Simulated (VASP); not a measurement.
# ScAl2 (Fd-3m) in VASP: notebook

ScAl2 is run at these levels: LDA; tasks: relaxation of volume and atoms at fixed shape, single point.

All numbers are computed with VASP 6.6.1; they aren't measurements. Logs are shortened: lines on timing, memory, paths and dates and some standing lists are left out, and cuts for length are marked.

### Step 1. The cell of the first run

The structure is cubic, space group Fd-3m (No. 227). Conventional cell: a = 7.555 Å, b = 7.555 Å, c = 7.555 Å, α = 90.00°, β = 90.00°, γ = 90.00°. Sc (site symmetry -43m) has 12 Al at 3.13 Å and 4 Sc at 3.27 Å within 4.1 Å. Within 3.5 Å of Al (site symmetry -3m) lie 6 Al at 2.67 Å and 6 Sc at 3.13 Å.

### Step 2. Relaxation of volume and atoms at fixed shape, LDA

Contents of INCAR:

```
SYSTEM = ScAl2
PREC = Accurate
ENCUT = 500
EDIFF = 1E-7
ISMEAR = -1
SIGMA = 0.05
LREAL = .False.
LASPH = .True.
NELM = 120
ALGO = Normal
ISIF = 8
LWAVE = .False.
LCHARG = .False.
GGA = CA
IBRION = 2
NSW = 50
EDIFFG = -0.03
GGA_COMPAT = .False.
NELMIN = 4
```

Contents of KPOINTS:

```
Automatic mesh
0
Gamma
  5 5 5
  0 0 0
```

Contents of POSCAR:

```
ScAl2
1.0
    0.0000000000      3.7776526800      3.7776526800
    3.7776526800      0.0000000000      3.7776526800
    3.7776526800      3.7776526800      0.0000000000
Sc Al
2 4
Direct
    0.5000000000      0.5000000000      0.5000000000
    0.7500000013      0.7500000013      0.7500000013
    0.1250000000      0.1250000000      0.1250000000
    0.6250000000      0.1250000000      0.1250000000
    0.1250000000      0.6250000000      0.1250000000
    0.1250000000      0.1250000000      0.6250000000
```

Potentials or basis: VASP PAW LDA potentials, release 64 (Sc_sv, Al).

On the command line:

```bash
cat potpaw_LDA.64/Sc_sv/POTCAR potpaw_LDA.64/Al/POTCAR > POTCAR
mpirun -np 1 vasp_std > vasp.out
```

OUTCAR:

```text
SYSTEM = ScAl2
   PREC = Accurate
   ENCUT = 500
   EDIFF = 1E-7
   ISMEAR = -1
   LREAL = .False.
   LASPH = .True.
   NELM = 120
   ISIF = 8
   GGA = CA
   IBRION = 2
   NSW = 50
   EDIFFG = -0.03
   NELMIN = 4

 ion  position               nearest neighbor table
   1  0.500  0.500  0.500-   5 3.13   6 3.13   4 3.13   6 3.13   4 3.13   5 3.13   3 3.13   3 3.13
                             3 3.13   4 3.13   5 3.13   6 3.13   2 3.27   2 3.27   2 3.27   2 3.27
   2  0.750  0.750  0.750-   4 3.13   5 3.13   6 3.13   3 3.13   3 3.13   3 3.13   4 3.13   4 3.13
                             6 3.13   5 3.13   5 3.13   6 3.13   1 3.27   1 3.27   1 3.27   1 3.27
   3  0.125  0.125  0.125-   4 2.67   5 2.67   6 2.67   6 2.67   5 2.67   4 2.67   2 3.13   2 3.13
                             2 3.13   1 3.13   1 3.13   1 3.13
   4  0.625  0.125  0.125-   3 2.67   6 2.67   5 2.67   3 2.67   5 2.67   6 2.67   2 3.13   1 3.13
                             1 3.13   1 3.13   2 3.13   2 3.13
   5  0.125  0.625  0.125-   3 2.67   6 2.67   3 2.67   4 2.67   6 2.67   4 2.67   2 3.13   1 3.13
                             1 3.13   1 3.13   2 3.13   2 3.13
   6  0.125  0.125  0.625-   3 2.67   3 2.67   4 2.67   5 2.67   5 2.67   4 2.67   2 3.13   1 3.13
                             1 3.13   1 3.13   2 3.13   2 3.13

  LATTYP: Found a face centered cubic cell.
 ALAT       =     7.5553053600

  Lattice vectors:

 A1 = (   0.0000000000,   3.7776526800,   3.7776526800)
 A2 = (   3.7776526800,   0.0000000000,   3.7776526800)
 A3 = (   3.7776526800,   3.7776526800,   0.0000000000)

Analysis of symmetry for initial positions (statically):
=====================================================================
 Subroutine PRICEL returns:
 Original cell was already a primitive cell.

 Routine SETGRP: Setting up the symmetry group for a
 face centered cubic supercell.

 Subroutine GETGRP returns: Found 48 space group operations
 (whereof 24 operations were pure point group operations)
 out of a pool of 48 trial point group operations.

The static configuration has the point symmetry T_d .
 The point group associated with its full space group is O_h .

Analysis of symmetry for dynamics (positions and initial velocities):
=====================================================================
 Subroutine PRICEL returns:
 Original cell was already a primitive cell.

 Routine SETGRP: Setting up the symmetry group for a
 face centered cubic supercell.

 Subroutine GETGRP returns: Found 48 space group operations
 (whereof 24 operations were pure point group operations)
 out of a pool of 48 trial point group operations.

The dynamic configuration has the point symmetry T_d .
 The point group associated with its full space group is O_h .

 Subroutine INISYM returns: Found 48 space group operations
 (whereof 24 operations are pure point group operations),
 and found     1 'primitive' translations

----------------------------------------------------------------------------------------

                                     Primitive cell

  volume of cell :     107.8192

  direct lattice vectors                    reciprocal lattice vectors
     0.000000000  3.777652680  3.777652680    -0.132357324  0.132357324  0.132357324
     3.777652680  0.000000000  3.777652680     0.132357324 -0.132357324  0.132357324
     3.777652680  3.777652680  0.000000000     0.132357324  0.132357324 -0.132357324

  length of vectors
     5.342407654  5.342407654  5.342407654     0.229249610  0.229249610  0.229249610

  position of ions in fractional coordinates (direct lattice)
     0.500000000  0.500000000  0.500000000
     0.750000001  0.750000001  0.750000001
     0.125000000  0.125000000  0.125000000
     0.625000000  0.125000000  0.125000000
     0.125000000  0.625000000  0.125000000
     0.125000000  0.125000000  0.625000000

  ion indices of the primitive-cell ions
   primitive index   ion index
                 1           1
                 2           2
                 3           3
                 4           4
                 5           5
                 6           6

----------------------------------------------------------------------------------------

 KPOINTS: Automatic mesh

Automatic generation of k-mesh.
 Grid dimensions read from file:
 generate k-points for:    5    5    5

 Generating k-lattice:

  Cartesian coordinates                     Fractional coordinates (reciprocal lattice)
    -0.026471465  0.026471465  0.026471465     0.200000000  0.000000000  0.000000000
     0.026471465 -0.026471465  0.026471465     0.000000000  0.200000000  0.000000000
     0.026471465  0.026471465 -0.026471465     0.000000000  0.000000000  0.200000000

  Length of vectors
     0.045849922  0.045849922  0.045849922

  Shift w.r.t. Gamma in fractional coordinates (k-lattice)
     0.000000000  0.000000000  0.000000000

 Subroutine IBZKPT returns following result:
 ===========================================

 Found     10 irreducible k-points:

 Following reciprocal coordinates:
            Coordinates               Weight
  0.000000  0.000000  0.000000      1.000000
  0.200000  0.000000  0.000000      8.000000
  0.400000  0.000000  0.000000      8.000000
  0.200000  0.200000  0.000000      6.000000
  0.400000  0.200000  0.000000     24.000000
 -0.400000  0.200000  0.000000     24.000000
 -0.200000  0.200000  0.000000     12.000000
  0.400000  0.400000  0.000000      6.000000
 -0.400000  0.400000  0.000000     12.000000
 -0.400000  0.400000  0.200000     24.000000
   k-points           NKPTS =     10   k-points in BZ     NKDIM =     10   number of bands    NBANDS=     21
   number of dos      NEDOS =    301   number of ions     NIONS =      6
   total plane-waves  NPLWV =  64000
   dimension x,y,z NGX =    40 NGY =   40 NGZ =   40
   dimension x,y,z NGXF=    80 NGYF=   80 NGZF=   80
   ions per type =               2   4
   NGX,Y,Z   is equivalent  to a cutoff of  12.45, 12.45, 12.45 a.u.
   NGXF,Y,Z  is equivalent  to a cutoff of  24.89, 24.89, 24.89 a.u.
 SYSTEM =  ScAl2
   PREC   = accura    normal or accurate (medium, high low for compatibility)
   ISTART =      0    job   : 0-new  1-cont  2-samecut
   ICHARG =      2    charge: 1-file 2-atom 10-const
   ISPIN  =      1    spin polarized calculation?
   LNONCOLLINEAR =      F non collinear calculations
   LSORBIT =      F    spin-orbit coupling
   LASPH  =      T    aspherical Exc in radial PAW
   ENCUT  =  500.0 eV  36.75 Ry    6.06 a.u.   9.74  9.74  9.74*2*pi/ulx,y,z
   NELM   =    120;   NELMIN=  4; NELMDL= -5     # of ELM steps
   EDIFF  = 0.1E-06   stopping-criterion for ELM
   LREAL  =      F    real-space projection
   EDIFFG = -.3E-01   stopping-criterion for IOM
   NSW    =     50    number of steps for IOM
   IBRION =      2    ionic relax: 0-MD 1-quasi-New 2-CG
   NFREE  =      1    steps in history (QN), initial steepest desc. (CG)
   ISIF   =      8    stress and relaxation
   ISYM   =      2    0-nonsym 1-usesym 2-fastsym
   POTIM  = 0.5000    time-step for ionic-motion
   TEBEG  =    0.0;   TEEND  =   0.0 temperature during run
   PSTRESS=    0.0 pullay stress
   NELECT =      34.0000    total number of electrons
   NUPDOWN=      -1.0000    fix difference up-down
   EMIN   =  10.00;   EMAX   =-10.00  energy-range for DOS
   EFERMI =   0.00;   METHOD = LEGACY
   ISMEAR =    -1;   SIGMA  =   0.05  broadening in eV -4-tet -1-fermi 0-gaus
   EFERMI_NEDOS =   21; number of points for ismear=-14 and -15
   IALGO  =     38    algorithm
   IMIX   =      4    mixing-type and parameters
     AMIX     =   0.40;   BMIX     =  1.00
     AMIX_MAG =   1.60;   BMIX_MAG =  1.00
  volume/ion in A,a.u.               =      17.97       121.27
  Fermi-wavevector in a.u.,A,eV,Ry     =   1.114301  2.105723 16.893895  1.241666
  Thomas-Fermi vector in A             =   2.250894
   LORBIT       =      0    0 simple, 1 ext, 2 COOP (PROOUT), +10 PAW based schemes
   GGA     = CA    functional components
   LHFCALC =     F    Hartree Fock is set to
   AEXX    =    0.0000 exact exchange contribution
   IVDW    =     0    specifies the selected vdW correction
   LEPSILON=     F    determine dielectric tensor
   LRPA    =     F    only Hartree local field effects (RPA)
 conjugate gradient relaxation of ions
 non-spin polarized calculation
  energy-cutoff  :      500.00
  volume of cell :      107.82
 maximum number of plane-waves:      2750
   NGX = 19   NGY = 19   NGZ = 19

--------------------------------------- Ionic step        1  -------------------------------------------

 number of electron      33.9999997 magnetization

 Free energy of the ion-electron system (eV)
  ---------------------------------------------------
  ext. energy  EPLUGINS =         0.00000000
  ---------------------------------------------------
  free energy    TOTEN  =       -33.18538042 eV

  energy without entropy =      -33.15133825  energy(sigma->0) =      -33.16835934

------------------------ aborting loop because EDIFF is reached ----------------------------------------

  FORCE on cell =-STRESS in cart. coord.  units (eV):
  Direction    XX          YY          ZZ          XY          YZ          ZX
  --------------------------------------------------------------------------------------
  -------------------------------------------------------------------------------------
  Total       -2.4339968     -2.4339968     -2.4339968      0.0000000     -0.0000000      0.0000000
  in kB      -36.1688348    -36.1688348    -36.1688348      0.0000000     -0.0000000      0.0000000
  external PRESSURE =     -36.1688348 kB  Pullay stress =       0.0000000 kB
[... 65 lines left out ...]
  energy  without entropy=      -33.1901898610  energy(sigma->0) =      -33.20655031

--------------------------------------- Ionic step        3  -------------------------------------------

 number of electron      34.0000007 magnetization

 Free energy of the ion-electron system (eV)
  ---------------------------------------------------
  ext. energy  EPLUGINS =         0.00000000
  ---------------------------------------------------
  free energy    TOTEN  =       -33.23476336 eV

  energy without entropy =      -33.20163526  energy(sigma->0) =      -33.21819931

 E-fermi :   6.6153     XC(G=0): -10.6851

 val. band max:        6.5424992617   @ k =  -0.4000   0.4000   0.2000
 cond. band min:       6.6349963431   @ k =  -0.4000   0.4000   0.0000
 fundamental gap:      0.0924970814
 Fermi energy:         6.6153172013

 k-point     1 :       0.0000    0.0000    0.0000
  band No.  band energies     occupation
      1     -41.9670      2.00000
      2     -41.9171      2.00000
      3     -21.0132      2.00000
      4     -21.0132      2.00000
      5     -21.0132      2.00000
      6     -20.8860      2.00000
[... 262 lines left out ...]
  FREE ENERGIE OF THE ION-ELECTRON SYSTEM (eV)
  ---------------------------------------------------
  free  energy   TOTEN  =       -33.2347633620 eV

  energy  without entropy=      -33.2016352637  energy(sigma->0) =      -33.21819931

 reached required accuracy - stopping structural energy minimisation
```

Wall time 36 s (1 thread of Intel Xeon 8481C, shared host); peak memory 0.21 GiB.

Results:

```yaml
Free_energy: -33.2348 eV
Relaxed_volume: 17.26 Å³/atom
Relaxed_cell: a = 5.272 Å, b = 5.272 Å, c = 5.272 Å, α = 60.00°, β = 60.00°, γ = 60.00°
Space_group_after_relaxing_to_0.1_Å: Fd-3m (No. 227)
Energy_gained_by_relaxing: 8.2 meV/atom
Ionic_steps: 3
Pressure_after_relaxing: 0.0 GPa
Band_gap_on_the_k_mesh: zero (bands 17 and 18 overlap by 2.13 eV)
```

The path:
```csv
step,energy change (eV),largest force (eV/Å),pressure (GPa),volume (Å³)
1,0.0000,0.0000,-3.62,107.82
2,-0.0375,0.0000,1.96,101.61
3,-0.0494,0.0000,0.00,103.59
```

Final structure:
```
Sc Al
1.0
     0.00000    3.72756    3.72756
     3.72756    0.00000    3.72756
     3.72756    3.72756    0.00000
Sc Al
2 4
Direct
  0.50000 0.50000 0.50000
  0.75000 0.75000 0.75000
  0.12500 0.12500 0.12500
  0.62500 0.12500 0.12500
  0.12500 0.62500 0.12500
  0.12500 0.12500 0.62500
```

### Step 3. Single point, LDA

This run uses another cell than the first one, of 17.24 Å³/atom.

Contents of INCAR:

```
SYSTEM = ScAl2
PREC = Accurate
ENCUT = 500
EDIFF = 1E-6
ISMEAR = -1
SIGMA = 0.05
LREAL = .FALSE.
LASPH = .TRUE.
NELM = 120
ALGO = Normal
ISIF = 2
LWAVE = .FALSE.
LCHARG = .FALSE.
NBANDS = 26
GGA_COMPAT = .FALSE.
```

Contents of KPOINTS:

```
Automatic mesh
0
G
  5 5 5
  0 0 0
```

Contents of POSCAR:

```
ScAl2
1.0
    0.0000000000      3.7255301814      3.7255301814
    3.7255301814      0.0000000000      3.7255301814
    3.7255301814      3.7255301814      0.0000000000
Sc Al
2 4
Direct
    0.5000000000      0.5000000000      0.5000000000
    0.7500000000      0.7500000000      0.7500000000
    0.1250000000      0.1250000000      0.1250000000
    0.6250000000      0.1250000000      0.1250000000
    0.1250000000      0.6250000000      0.1250000000
    0.1250000000      0.1250000000      0.6250000000
```

Potentials or basis: VASP PAW LDA potentials, release 64 (Sc_sv, Al).

On the command line:

```bash
cat potpaw_LDA.64/Sc_sv/POTCAR potpaw_LDA.64/Al/POTCAR > POTCAR
mpirun -np 1 vasp_std > vasp.out
```

Wall time 24 s (1 thread of Intel Xeon 8481C, shared host); peak memory 0.2 GiB.

Results (log left out):

- Free energy: -33.2337 eV
- Pressure: 0.2 GPa
- Band gap on the k mesh: zero (bands 17 and 18 overlap by 2.13 eV)

Levels at points of the mesh, in eV from the Fermi level:
| k point | band 15 | band 16 | band 17 | band 18 | band 19 | band 20 |
| --- | --- | --- | --- | --- | --- | --- |
| (0.00, 0.00, 0.00) | -2.41 | -2.41 | -1.74 | -1.74 | 0.44 | 2.26 |

The gap in the log of VASP goes by the Fermi energy; the results here count the filled bands.